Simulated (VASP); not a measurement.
## C8N: single point with PBE+D3(BJ)

System: C8N, a slab with vacuum.

```
C N
1.0
     4.92989    0.00000    0.00000
    -0.00815    4.41330    0.00000
     0.00000    0.00000   23.61503
C N
16 2
Cartesian
  1.8405 3.2682 4.0000
  4.3055 3.2682 4.0000
  0.6081 2.8095 4.5440
  3.0730 2.8095 4.5440
  0.6081 1.8938 5.6333
  3.0730 1.8938 5.6333
  1.8405 1.4350 6.1773
  4.3055 1.4350 6.1773
  1.8406 0.4972 7.2667
  4.3055 0.4972 7.2667
  0.6081 0.0322 7.7858
  3.0731 0.0322 7.7858
  0.6000 3.4470 8.8699
  3.0649 3.4470 8.8699
  1.8324 3.0129 9.3150
  4.2974 3.0129 9.3150
  3.6750 6.3228 12.0150
  3.6750 6.3228 13.1150
```

* Program: VASP 6.6.1
* Task: single point
* Functional: PBE
* Dispersion: D3(BJ)
* Potentials or basis: VASP PAW PBE potentials, release 64 (C, N)
* Cutoff: 520 eV
* k mesh: 6 × 6 × 1
* Occupations: gaussian, width 0.05 eV
* Spin: no spin polarisation
* Dipole correction: yes
* Further INCAR settings: LREAL = Auto; ALGO = Normal; EDIFF = 1e-06; NBANDS = 52

The largest force is 2.982 eV/Å. The band gap on the k mesh is zero (bands 37 and 38 overlap by 0.06 eV) and the dispersion energy per atom is -0.109 eV.

Forces in eV/Å, atoms in the order of the input:
```
C   -0.023 -1.159  1.517
C    0.025 -1.167  1.519
C    0.003  1.841 -2.277
C   -0.003  1.875 -2.319
C    0.002 -0.836  0.985
C    0.003 -0.840  0.983
C    0.004  0.154 -0.206
C    0.001  0.160 -0.206
C   -0.045 -0.036  0.008
C    0.035 -0.019 -0.004
C   -0.034  0.053 -0.069
C    0.038  0.007 -0.022
C    0.008  0.094 -0.082
C   -0.013 -0.185  0.224
C   -0.122 -0.075  0.173
C    0.185  0.162 -0.185
N   -0.097 -0.055 -2.212
N    0.033  0.027  2.172
```

Levels at points of the mesh, in eV from the Fermi level:
| k point | band 34 | band 35 | band 36 | band 37 | band 38 | band 39 | band 40 | band 41 |
| --- | --- | --- | --- | --- | --- | --- | --- | --- |
| (0.00, 0.00, 0.00) | -1.73 | -0.61 | -0.31 | -0.08 | 0.31 | 0.50 | 1.05 | 1.77 |
| (0.50, 0.00, 0.00) | -1.86 | -1.85 | -0.21 | -0.15 | -0.03 | 0.00 | 2.59 | 2.61 |
| (0.00, 0.50, 0.00) | -1.91 | -0.59 | -0.31 | -0.02 | 0.38 | 0.39 | 0.98 | 2.51 |
| (0.50, 0.50, 0.00) | -1.02 | -1.01 | -0.15 | -0.10 | 0.01 | 0.03 | 2.21 | 2.23 |

Run time: 9.7 min on 1 thread of Intel(R) Xeon(R) 6975P-C (Granite Rapids) (shared host), peak memory 0.71 GiB.

Caveat: the standard files for N, O and F lose accuracy on very short bonds.
